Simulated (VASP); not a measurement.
ZnO: single point with r2SCAN

The system is ZnO.

```
Zn O
1.0
     3.24931    0.00000    0.00000
    -1.62465    2.81398    0.00000
     0.00000    0.00000    5.20571
Zn O
2 2
Cartesian
  -0.0251 1.9144 2.5810
  1.6292 0.9571 0.0305
  1.5897 0.9433 2.0265
  0.0199 1.8239 4.5633
```

```yaml
Program: VASP 6.6.1
Task: single point
Functional: r2SCAN
Potentials_or_basis: VASP PAW PBE potentials, release 64 (Zn, O)
Cutoff: 520 eV
k_mesh: 6 × 6 × 4
Occupations: gaussian, width 0.01 eV
Spin: no spin polarisation
Dipole_correction: no
Further_INCAR_settings: ALGO = Normal; EDIFF = 1e-07; NBANDS = 26
```

The pressure is 0.1 GPa and the largest force is 0.622 eV/Å. The band gap on the k mesh is 1.22 eV.

Forces on the atoms (eV/Å):
```
Zn  -0.067 -0.330  0.398
Zn   0.121 -0.389 -0.250
O    0.136  0.262 -0.524
O   -0.190  0.457  0.377
```

Stress tensor (GPa, compression positive):
```
 0.85 -0.83  0.21
-0.83 -0.31 -1.42
 0.21 -1.42 -0.30
```

Levels at points of the mesh, in eV from the valence-band top:
```tsv
k point	band 15	band 16	band 17	band 18	band 19	band 20	band 21	band 22
(0.00, 0.00, 0.00)	-0.78	-0.11	-0.01	0.00	1.22	5.82	8.83	13.52
(0.50, 0.00, 0.00)	-2.86	-2.29	-1.29	-0.86	6.35	7.30	8.04	9.26
(0.00, 0.50, 0.00)	-2.85	-2.32	-1.23	-0.85	6.34	7.28	7.95	9.22
(0.50, 0.50, 0.00)	-2.81	-2.33	-1.36	-0.89	6.38	7.24	8.33	9.42
(0.00, 0.00, 0.50)	-0.47	-0.44	-0.36	-0.31	3.79	4.04	10.61	11.04
(0.50, 0.00, 0.50)	-1.65	-1.52	-1.45	-1.24	6.17	6.27	9.02	9.19
(0.00, 0.50, 0.50)	-1.73	-1.51	-1.36	-1.28	6.23	6.29	8.94	9.19
(0.50, 0.50, 0.50)	-1.67	-1.53	-1.43	-1.21	6.08	6.20	9.16	9.31
```

Run time: 5 min on 1 thread of AMD EPYC 7R13 Processor (Zen 3) (shared host), peak memory 0.19 GiB.

Caveat: the PAW data sets were made with another functional, which shifts forces and pressure a little. r2SCAN opens gaps a little over a GGA but as a rule still falls short of measured ones.
